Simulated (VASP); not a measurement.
MgS, 8 atoms in the cell. Symmetry: P4_12_12, No. 92, tetragonal system. The conventional cell has a = 7.202 Å, b = 7.202 Å, c = 3.802 Å, α = 90.00°, β = 90.00°, γ = 90.00°. Within 3.4 Å of Mg (site symmetry 2) lie 4 S at 2.56 to 2.57 Å. S (site symmetry 2) has 4 Mg at 2.56 to 2.57 Å within 3.4 Å. 

- Program: VASP 6.6.1
- Task: relaxation of shape and atoms at fixed volume
- Functional: PBE
- Potentials or basis: VASP PAW PBE potentials, release 64 (Mg, S)
- Cutoff: 600 eV
- k mesh: 4 × 4 × 6
- Occupations: gaussian, width 0.02 eV
- Spin: no spin polarisation
- Dipole correction: no
- Further INCAR settings: ALGO = Normal; EDIFF = 1e-06; IBRION = 2; EDIFFG = -0.01; NSW = 50; ISIF = 4

Potentials or basis: VASP PAW PBE potentials, release 64 (Mg, S).

Run with:

```bash
$ cat potpaw_PBE.64/Mg/POTCAR potpaw_PBE.64/S/POTCAR > POTCAR
$ mpirun -np 1 vasp_std > vasp.out
```

Hardware: 1 thread of Intel Xeon 8259CL, on a shared host.

Q: Estimate the wall time of this run.

A: Wall time 7 min on 1 thread of Intel Xeon 8259CL (shared host), peak memory 0.39 GiB. Counts: scf iterations 31, k points 24, ion steps 5.
